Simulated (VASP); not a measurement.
# Mg (Pmmn) in VASP: single point with LDA

Aim: the single point of Mg with LDA.

All numbers are computed with VASP 6.6.1; they aren't measurements. Logs are shortened: lines on timing, memory, paths and dates and some standing lists are left out, and cuts for length are marked.

## (1) The cell of the first run

Symmetry: Pmmn, No. 59, orthorhombic system. Conventional cell: a = 3.028 Å, b = 4.935 Å, c = 4.982 Å, α = 90.00°, β = 90.00°, γ = 90.00°. Mg (site symmetry mm2) has 6 Mg at 3.03 to 3.06 Å within 4.0 Å.

## (2) Single point, LDA

Contents of INCAR:

```
ALGO = Normal ; EDIFF = 1E-6
ENCUT = 600 ; GGA = CA
GGA_COMPAT = False ; ISIF = 2
ISMEAR = -1 ; LASPH = True
LCHARG = False ; LREAL = False
LWAVE = False ; NBANDS = 9
NELM = 120 ; PREC = Accurate
SIGMA = 0.15
```

Contents of KPOINTS:

```
k-points
0
Gamma
  8 5 5
```

Contents of POSCAR:

```
Mg
1.0
    3.0282020000      0.0000000000      0.0000000000
    0.0000000000      4.9346150000      0.0000000000
    0.0000000000      0.0000000000      4.9824970000
Mg
2
Direct
    0.0000000000      0.0000000000      0.1008350000
    0.5000000000      0.5000000000      0.8991650000
```

Potentials or basis: VASP PAW LDA potentials, release 64 (Mg).

The run is started by

```sh
> cat potpaw_LDA.64/Mg/POTCAR > POTCAR
> mpirun -np 1 vasp_std > vasp.out
```

OUTCAR:

```text
EDIFF = 1E-6
   ENCUT = 600
   GGA = CA
   ISIF = 2
   ISMEAR = -1
   LASPH = True
   LREAL = False
   NELM = 120
   PREC = Accurate

 ion  position               nearest neighbor table
   1  0.000  0.000  0.101-   2 3.06   2 3.06   2 3.06   2 3.06
   2  0.500  0.500  0.899-   1 3.06   1 3.06   1 3.06   1 3.06

  LATTYP: Found a simple orthorhombic cell.
 ALAT       =     3.0282020000
 B/A-ratio  =     1.6295527841
 C/A-ratio  =     1.6453648072

  Lattice vectors:

 A1 = (   3.0282020000,   0.0000000000,   0.0000000000)
 A2 = (   0.0000000000,   4.9346150000,   0.0000000000)
 A3 = (   0.0000000000,   0.0000000000,   4.9824970000)

Analysis of symmetry for initial positions (statically):
=====================================================================
 Subroutine PRICEL returns:
 Original cell was already a primitive cell.

 Routine SETGRP: Setting up the symmetry group for a
 simple orthorhombic supercell.

 Subroutine GETGRP returns: Found  8 space group operations
 (whereof  4 operations were pure point group operations)
 out of a pool of  8 trial point group operations.

The static configuration has the point symmetry C_2v.
 The point group associated with its full space group is D_2h.

Analysis of symmetry for dynamics (positions and initial velocities):
=====================================================================
 Subroutine PRICEL returns:
 Original cell was already a primitive cell.

 Routine SETGRP: Setting up the symmetry group for a
 simple orthorhombic supercell.

 Subroutine GETGRP returns: Found  8 space group operations
 (whereof  4 operations were pure point group operations)
 out of a pool of  8 trial point group operations.

The dynamic configuration has the point symmetry C_2v.
 The point group associated with its full space group is D_2h.

 Subroutine INISYM returns: Found  8 space group operations
 (whereof  4 operations are pure point group operations),
 and found     1 'primitive' translations

----------------------------------------------------------------------------------------

                                     Primitive cell

  volume of cell :      74.4535

  direct lattice vectors                    reciprocal lattice vectors
     3.028202000  0.000000000  0.000000000     0.330228961  0.000000000  0.000000000
     0.000000000  4.934615000  0.000000000     0.000000000  0.202650055  0.000000000
     0.000000000  0.000000000  4.982497000     0.000000000  0.000000000  0.200702579

  length of vectors
     3.028202000  4.934615000  4.982497000     0.330228961  0.202650055  0.200702579

  position of ions in fractional coordinates (direct lattice)
     0.000000000  0.000000000  0.100835000
     0.500000000  0.500000000  0.899165000

  ion indices of the primitive-cell ions
   primitive index   ion index
                 1           1
                 2           2

----------------------------------------------------------------------------------------

 KPOINTS: k-points

Automatic generation of k-mesh.
 Grid dimensions read from file:
 generate k-points for:    8    5    5

 Generating k-lattice:

  Cartesian coordinates                     Fractional coordinates (reciprocal lattice)
     0.041278620  0.000000000  0.000000000     0.125000000  0.000000000  0.000000000
     0.000000000  0.040530011  0.000000000     0.000000000  0.200000000  0.000000000
     0.000000000  0.000000000  0.040140516     0.000000000  0.000000000  0.200000000

  Length of vectors
     0.041278620  0.040530011  0.040140516

  Shift w.r.t. Gamma in fractional coordinates (k-lattice)
     0.000000000  0.000000000  0.000000000

 Subroutine IBZKPT returns following result:
 ===========================================

 Found     45 irreducible k-points:

 Following reciprocal coordinates:
            Coordinates               Weight
  0.000000  0.000000  0.000000      1.000000
  0.125000  0.000000  0.000000      2.000000
  0.250000  0.000000  0.000000      2.000000
  0.375000  0.000000  0.000000      2.000000
  0.500000  0.000000  0.000000      1.000000
  0.000000  0.200000  0.000000      2.000000
[... 16 lines left out ...]
  0.250000  0.200000  0.200000      8.000000
  0.375000  0.200000  0.200000      8.000000
 [... further k-points ...]
   k-points           NKPTS =     45   k-points in BZ     NKDIM =     45   number of bands    NBANDS=      9
   number of dos      NEDOS =    301   number of ions     NIONS =      2
   total plane-waves  NPLWV =  38400
   dimension x,y,z NGX =    24 NGY =   40 NGZ =   40
   dimension x,y,z NGXF=    48 NGYF=   80 NGZF=   80
   ions per type =               2
   NGX,Y,Z   is equivalent  to a cutoff of  13.18, 13.48, 13.35 a.u.
   NGXF,Y,Z  is equivalent  to a cutoff of  26.35, 26.95, 26.69 a.u.
 SYSTEM =  unknown system
   PREC   = accura    normal or accurate (medium, high low for compatibility)
   ISTART =      0    job   : 0-new  1-cont  2-samecut
   ICHARG =      2    charge: 1-file 2-atom 10-const
   ISPIN  =      1    spin polarized calculation?
   LNONCOLLINEAR =      F non collinear calculations
   LSORBIT =      F    spin-orbit coupling
   LASPH  =      T    aspherical Exc in radial PAW
   ENCUT  =  600.0 eV  44.10 Ry    6.64 a.u.   6.05  9.86  9.95*2*pi/ulx,y,z
   NELM   =    120;   NELMIN=  2; NELMDL= -5     # of ELM steps
   EDIFF  = 0.1E-05   stopping-criterion for ELM
   LREAL  =      F    real-space projection
   EDIFFG = 0.1E-04   stopping-criterion for IOM
   NSW    =      0    number of steps for IOM
   IBRION =     -1    ionic relax: 0-MD 1-quasi-New 2-CG
   NFREE  =      0    steps in history (QN), initial steepest desc. (CG)
   ISIF   =      2    stress and relaxation
   ISYM   =      2    0-nonsym 1-usesym 2-fastsym
   POTIM  = 0.5000    time-step for ionic-motion
   TEBEG  =    0.0;   TEEND  =   0.0 temperature during run
   PSTRESS=    0.0 pullay stress
   NELECT =       4.0000    total number of electrons
   NUPDOWN=      -1.0000    fix difference up-down
   EMIN   =  10.00;   EMAX   =-10.00  energy-range for DOS
   EFERMI =   0.00;   METHOD = LEGACY
   ISMEAR =    -1;   SIGMA  =   0.15  broadening in eV -4-tet -1-fermi 0-gaus
   EFERMI_NEDOS =   21; number of points for ismear=-14 and -15
   IALGO  =     38    algorithm
   IMIX   =      4    mixing-type and parameters
     AMIX     =   0.40;   BMIX     =  1.00
     AMIX_MAG =   1.60;   BMIX_MAG =  1.00
  volume/ion in A,a.u.               =      37.23       251.22
  Fermi-wavevector in a.u.,A,eV,Ry     =   0.617732  1.167343  5.191878  0.381592
  Thomas-Fermi vector in A             =   1.675922
   LORBIT       =      0    0 simple, 1 ext, 2 COOP (PROOUT), +10 PAW based schemes
   GGA     = CA    functional components
   LHFCALC =     F    Hartree Fock is set to
   AEXX    =    0.0000 exact exchange contribution
   IVDW    =     0    specifies the selected vdW correction
   LEPSILON=     F    determine dielectric tensor
   LRPA    =     F    only Hartree local field effects (RPA)
 non-spin polarized calculation
  energy-cutoff  :      600.00
  volume of cell :       74.45
 maximum number of plane-waves:      2504
   NGX = 13   NGY = 19   NGZ = 19

 number of electron       4.0000000 magnetization

 Free energy of the ion-electron system (eV)
  ---------------------------------------------------
  ext. energy  EPLUGINS =         0.00000000
  ---------------------------------------------------
  free energy    TOTEN  =        -2.56274204 eV

  energy without entropy =       -2.49476121  energy(sigma->0) =       -2.52875163

 E-fermi :   0.2483     XC(G=0):  -6.9688

 val. band max:        0.1935761030   @ k =   0.1250   0.2000   0.2000
 cond. band min:       0.2875145067   @ k =   0.2500   0.2000   0.4000
 fundamental gap:      0.0939384037
 Fermi energy:         0.2482768854

 k-point     1 :       0.0000    0.0000    0.0000
  band No.  band energies     occupation
      1      -5.1415      2.00000
      2       0.4164      0.49181
      3       0.5495      0.23664
      4       1.9532      0.00002
      5       2.0411      0.00001
      6       6.7305      0.00000
      7       7.4296      0.00000
      8       7.9872      0.00000
      9       8.0536      0.00000

 k-point     2 :       0.1250    0.0000    0.0000
  band No.  band energies     occupation
      1      -4.8855      2.00000
      2       0.6476      0.13051
      3       0.7862      0.05391
      4       2.1907      0.00000
      5       2.2830      0.00000
      6       6.6858      0.00000
      7       6.9704      0.00000
      8       7.6218      0.00000
      9       8.3002      0.00000

 k-point     3 :       0.2500    0.0000    0.0000
  band No.  band energies     occupation
      1      -4.1224      2.00000
      2       1.3422      0.00136
      3       1.4303      0.00076
      4       2.8258      0.00000
      5       3.0027      0.00000
      6       4.0630      0.00000
      7       7.6877      0.00000
      8       7.9762      0.00000
      9       8.8159      0.00000

 k-point     4 :       0.3750    0.0000    0.0000
  band No.  band energies     occupation
      1      -2.8676      2.00000
      2       0.8950      0.02646
      3       2.5031      0.00000
      4       2.9919      0.00000
      5       4.1514      0.00000
      6       4.2475      0.00000
      7       6.2394      0.00000
      8       6.7149      0.00000
      9       7.9814      0.00000
[... 205 lines left out ...]
 k-point    22 :       0.1250    0.2000    0.2000
  band No.  band energies     occupation
      1      -4.4953      2.00000
      2      -1.0184      1.99957
      3       0.1936      1.18034
      4       3.2657      0.00000
      5       3.9966      0.00000
      6       4.8962      0.00000
      7       7.1195      0.00000
      8       8.4019      0.00000
      9       8.6537      0.00000

 k-point    23 :       0.2500    0.2000    0.2000
  band No.  band energies     occupation
      1      -3.7352      2.00000
      2      -0.3004      1.94973
      3       0.9198      0.02248
      4       3.7358      0.00000
      5       4.0299      0.00000
      6       5.1991      0.00000
      7       5.6323      0.00000
      8       7.4221      0.00000
      9       8.7440      0.00000

 k-point    24 :       0.3750    0.2000    0.2000
  band No.  band energies     occupation
      1      -2.4868      2.00000
      2       0.6794      0.10687
      3       1.6915      0.00013
      4       2.1524      0.00001
      5       4.7531      0.00000
      6       5.1300      0.00000
      7       5.8991      0.00000
      8       6.2818      0.00000
      9       7.0712      0.00000

 [... further k-points ...]
[... 5 lines left out ...]
  --------------------------------------------------------------------------------------
  -------------------------------------------------------------------------------------
  Total       -0.2774304     -0.6931061     -1.3258032      0.0000000      0.0000000      0.0000000
  in kB       -5.9700708    -14.9150641    -28.5301790      0.0000000      0.0000000      0.0000000
  external PRESSURE =     -16.4717713 kB  Pullay stress =       0.0000000 kB

 VOLUME and BASIS-vectors are now :
 -----------------------------------------------------------------------------
  energy-cutoff  :      600.00
  volume of cell :       74.45
      direct lattice vectors                 reciprocal lattice vectors
     3.028202000  0.000000000  0.000000000     0.330228961  0.000000000  0.000000000
     0.000000000  4.934615000  0.000000000     0.000000000  0.202650055  0.000000000
     0.000000000  0.000000000  4.982497000     0.000000000  0.000000000  0.200702579

 POSITION                                       TOTAL-FORCE (eV/Angst)
 -----------------------------------------------------------------------------------
      0.00000      0.00000      0.50241         0.000000      0.000000      0.042010
      1.51410      2.46731      4.48009         0.000000      0.000000     -0.042010
 -----------------------------------------------------------------------------------
    total drift:                               -0.000000      0.000000      0.000000

  FREE ENERGIE OF THE ION-ELECTRON SYSTEM (eV)
  ---------------------------------------------------
  free  energy   TOTEN  =        -2.5627420425 eV

  energy  without entropy=       -2.4947612143  energy(sigma->0) =       -2.52875163
```

Wall time 36 s (1 thread of AMD EPYC 7R43 (Zen 3), shared host); peak memory 0.14 GiB.

What came out:

- Free energy: -2.5627 eV
- Pressure: -1.6 GPa
- Largest force: 0.042 eV/Å
- Band gap on the k mesh: zero (bands 2 and 3 overlap by 2.00 eV)

Forces in eV/Å, atoms in the order of the input:
```
Mg   0.000  0.000  0.042
Mg   0.000  0.000 -0.042
```
